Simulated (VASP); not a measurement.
Input of a VASP 6.6.1 run:

The input POSCAR:

```
SnO2
1.0
    0.0000000000      2.5595616802      2.5595616802
    2.5595616802      0.0000000000      2.5595616802
    2.5595616802      2.5595616802      0.0000000000
Sn O
1 2
Direct
    0.0000000000      0.0000000000      0.0000000000
    0.2500000000      0.2500000000      0.2500000000
    0.7500000000      0.7500000000      0.7500000000
```

File INCAR.step1:

```
ALGO = Normal ; EDIFF = 1E-5
ENCUT = 520 ; GGA = PE
ISIF = 2 ; ISMEAR = -1
LASPH = T ; LREAL = F
LWAVE = T ; NBANDS = 20
NELM = 100 ; PREC = Accurate
SIGMA = 0.02
```

Contents of INCAR.step2:

```
ALGO = Normal ; EDIFF = 1E-6
ENCUT = 520 ; GGA = PE
HFSCREEN = 0.2079 ; ISIF = 2
ISMEAR = -1 ; ISTART = 1
LASPH = T ; LCHARG = T
LELF = T ; LHFCALC = T
LREAL = F ; LVHAR = T
LWAVE = F ; NBANDS = 20
NELM = 100 ; PREC = Accurate
PRECFOCK = Normal ; SIGMA = 0.02
```

File KPOINTS:

```
k-points
0
Gamma
  6 6 6
```

Potentials or basis: VASP PAW PBE potentials, release 64 (Sn_d, O).

Run with:

```sh
$ cat potpaw_PBE.64/Sn_d/POTCAR potpaw_PBE.64/O/POTCAR > POTCAR
$ cp INCAR.step1 INCAR
$ mpirun -np 1 vasp_std > vasp.out
$ cp INCAR.step2 INCAR
$ mpirun -np 1 vasp_std > vasp.out
```

(1) Predict the band gap on the k mesh.

(2) Predict the pressure.

Answers

(1) 1.34 eV (least direct gap 2.74 eV).

(2) -8.4 GPa.

Caveat: the cell differs from its parent crystal (strain +1.0%); the cell stands under tension; the structure was generated, so it needn't be the stable form of SnO2; the PAW data sets were made with another functional, which shifts forces and pressure a little; spin-orbit coupling is left out, which moves the levels of the heavy elements.

Time and hardware: the HSE06 single point behind this (3 atoms in its input) took 2.6 h of wall time on one MPI rank of virtual AMD Turin. The host was shared, so the time is rough.
